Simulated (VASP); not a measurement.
## Zn2Cu: relaxation of cell and atoms with PBE

Zn2Cu:

```xyz
3
Lattice="-1.5904 1.5904 3.9015 1.5904 -1.5904 3.9015 1.5904 1.5904 -3.9015" Properties=species:S:1:pos:R:3 pbc="T T T"
Zn    0.0000    0.0000    5.1890
Zn    0.0000    0.0000    2.6140
Cu    0.0000    0.0000    0.0000
```

- Program: VASP 6.6.1
- Task: relaxation of cell and atoms
- Functional: PBE
- Potentials or basis: VASP PAW PBE potentials, release 64 (Zn, Cu)
- Cutoff: 600 eV
- k mesh: 8 × 8 × 8
- Occupations: gaussian, width 0.1 eV
- Spin: no spin polarisation
- Dipole correction: no
- Further INCAR settings: ALGO = Normal; EDIFF = 1e-06; IBRION = 2; EDIFFG = -0.04; NSW = 90; ISIF = 3

```json
{
 "Relaxed volume": "13.58 Å³/atom",
 "Relaxed cell": "a = 5.001 Å, b = 5.001 Å, c = 5.001 Å, α = 145.10°, β = 145.10°, γ = 50.19°",
 "Space group after relaxing (to 0.05 Å)": "I4/mmm (No. 139)",
 "Energy gained by relaxing": "46.9 meV/atom",
 "Ionic steps": "19",
 "Pressure after relaxing": "0.1 GPa",
 "Largest force after relaxing": "0.017 eV/Å"
}
```

Forces in eV/Å, atoms in the order of the input:
```
Zn   0.000  0.000  0.017
Zn   0.000  0.000 -0.017
Cu   0.000  0.000  0.000
```

Stress tensor (GPa, compression positive):
```
-0.02  0.00  0.00
 0.00 -0.02  0.00
 0.00  0.00  0.35
```

Step by step:
```csv
step,energy change (eV),largest force (eV/Å),pressure (GPa),volume (Å³)
1,0.0000,0.1318,5.41,39.47
2,-0.0417,0.1149,-1.49,42.06
3,-0.0432,0.1161,-0.50,41.63
4,-0.0476,0.0783,-0.37,41.48
5,-0.0602,0.0483,0.13,41.03
6,-0.0805,0.3437,2.42,40.09
7,-0.0817,0.3508,2.35,40.08
8,-0.0851,0.3687,2.34,40.07
9,-0.0923,0.4001,2.65,40.05
10,-0.0985,0.4922,3.06,39.97
11,-0.0648,0.7185,4.71,39.70
12,-0.0977,0.5407,3.39,39.92
13,-0.1089,0.4867,2.36,40.25
14,-0.1210,0.3793,0.19,41.02
15,-0.1212,0.3638,-0.09,41.14
16,-0.1252,0.3269,-0.11,41.10
17,-0.1345,0.2139,-0.04,40.97
18,-0.1404,0.0239,0.23,40.70
19,-0.1406,0.0172,0.10,40.75
```

Final structure:
```cif
data_structure
_symmetry_space_group_name_H-M 'P 1'
_symmetry_Int_Tables_number 1
_cell_length_a 5.0008
_cell_length_b 5.0008
_cell_length_c 5.0008
_cell_angle_alpha 145.095
_cell_angle_beta 145.095
_cell_angle_gamma 50.193
_cell_volume 40.75
loop_
_atom_site_label
_atom_site_type_symbol
_atom_site_fract_x
_atom_site_fract_y
_atom_site_fract_z
_atom_site_occupancy
Zn1 Zn 0.65993 0.65993 0.00000 1
Zn2 Zn 0.34007 0.34007 0.00000 1
Cu1 Cu 0.00000 0.00000 0.00000 1
```

Levels at points of the mesh, in eV from the Fermi level:
| k point | band 14 | band 15 | band 16 | band 17 | band 18 | band 19 | band 20 | band 21 |
| --- | --- | --- | --- | --- | --- | --- | --- | --- |
| (0.00, 0.00, 0.00) | -3.29 | -3.29 | -3.01 | -2.22 | -1.30 | 7.80 | 7.80 | 8.08 |
| (0.50, 0.00, 0.00) | -3.56 | -3.30 | -3.08 | -2.45 | -2.38 | 0.72 | 6.24 | 7.13 |
| (0.50, 0.50, 0.00) | -3.19 | -2.74 | -2.35 | 0.54 | 0.71 | 0.93 | 1.05 | 2.52 |
| (0.50, 0.50, 0.50) | -3.32 | -3.20 | -3.20 | -3.00 | 5.22 | 5.37 | 5.37 | 9.90 |

Run time: 8.6 min on 1 thread of Intel(R) Xeon(R) Platinum 8559C (Emerald Rapids), with other jobs on the host, peak memory 0.26 GiB.
